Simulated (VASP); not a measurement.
Write the native input for VASP 6.6.1 that does the following.

| Item | Value |
| --- | --- |
| Task | single point |
| Functional | PBEsol |
| Potentials or basis | VASP PAW PBE potentials, release 64 (Br, Li_sv) |
| Cutoff | 750 eV |
| k mesh | 8 × 8 × 8 |
| Occupations | fermi-dirac, width 0.05 eV |
| Spin | no spin polarisation |
| Dipole correction | no |
| Further INCAR settings | ALGO = Normal; EDIFF = 1e-06; NBANDS = 12 |

The structure of LiBr lies in POSCAR:

```
LiBr
1.0
    0.0000000000      2.7688667561      2.7688667561
    2.7688667561      0.0000000000      2.7688667561
    2.7688667561      2.7688667561      0.0000000000
Br Li
1 1
Direct
    0.5000000000      0.5000000000      0.5000000000
    0.0000000000      0.0000000000      0.0000000000
```

This cell differs from its parent crystal: volume scaled by 1.02.

One way to write it, as run:

INCAR

```
SYSTEM = LiBr
PREC = Accurate ; ENCUT = 750
EDIFF = 1E-6 ; ISMEAR = -1
SIGMA = 0.05 ; LREAL = .FALSE.
LASPH = .TRUE. ; NELM = 120
ALGO = Normal ; ISIF = 2
LWAVE = .FALSE. ; LCHARG = .FALSE.
GGA = PS ; NBANDS = 12
GGA_COMPAT = .FALSE.
```

KPOINTS

```
Automatic mesh
0
G
  8 8 8
  0 0 0
```

Potentials or basis: VASP PAW PBE potentials, release 64 (Br, Li_sv).

The run is started by

```bash
$ cat potpaw_PBE.64/Br/POTCAR potpaw_PBE.64/Li_sv/POTCAR > POTCAR
$ mpirun -np 1 vasp_std > vasp.out
```

Results of the run:

```
Pressure               : -1.7 GPa
Band gap on the k mesh : 4.68 eV, direct
```

Caveat: the PAW data sets were made with another functional, which shifts forces and pressure a little.

Run time: 11 s on 1 thread of Intel(R) Xeon(R) Platinum 8559C (Emerald Rapids), on a shared host, peak memory 0.2 GiB.
